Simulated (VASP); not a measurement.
## AlGaAs2: single point with PBEsol

The system is AlGaAs2.

```
Al As Ga
1.0
     4.01551    0.00000    0.00000
     0.00000    4.01551    0.00000
     0.00000    0.00000    5.66230
Al As Ga
1 2 1
Direct
  0.00000 0.00000 0.00000
  0.00000 0.50000 0.24927
  0.50000 0.00000 0.75073
  0.50000 0.50000 0.50000
```

| Item | Value |
| --- | --- |
| Program | VASP 6.6.1 |
| Task | single point |
| Functional | PBEsol |
| Potentials or basis | VASP PAW PBE potentials, release 64 (Al, As, Ga_d) |
| Cutoff | 500 eV |
| k mesh | 5 × 5 × 5 |
| Occupations | gaussian, width 0.01 eV |
| Spin | no spin polarisation |
| Dipole correction | no |
| Further INCAR settings | ALGO = Normal; EDIFF = 1e-06; NBANDS = 21 |

```yaml
Pressure: 0.0 GPa
Largest_force: 0.040 eV/Å
Band_gap_on_the_k_mesh: 1.00 eV
```

Forces on the atoms (eV/Å):
```
Al   0.000  0.000  0.000
As   0.000  0.000  0.040
As   0.000  0.000 -0.040
Ga   0.000  0.000  0.000
```

Stress tensor (GPa, compression positive):
```
 0.13  0.00  0.00
 0.00  0.13  0.00
 0.00  0.00 -0.17
```

Levels at points of the mesh, in eV from the valence-band top:
```csv
k point,band 11,band 12,band 13,band 14,band 15,band 16
"(0.00, 0.00, 0.00)",-0.04,0.00,0.00,1.00,1.41,2.06
```

Run time: 56 s on 1 thread of Intel(R) Xeon(R) Processor (Emerald Rapids), on a shared host, peak memory 0.2 GiB.

Caveat: the PAW data sets were made with another functional, which shifts forces and pressure a little. A k mesh can miss the band edges.
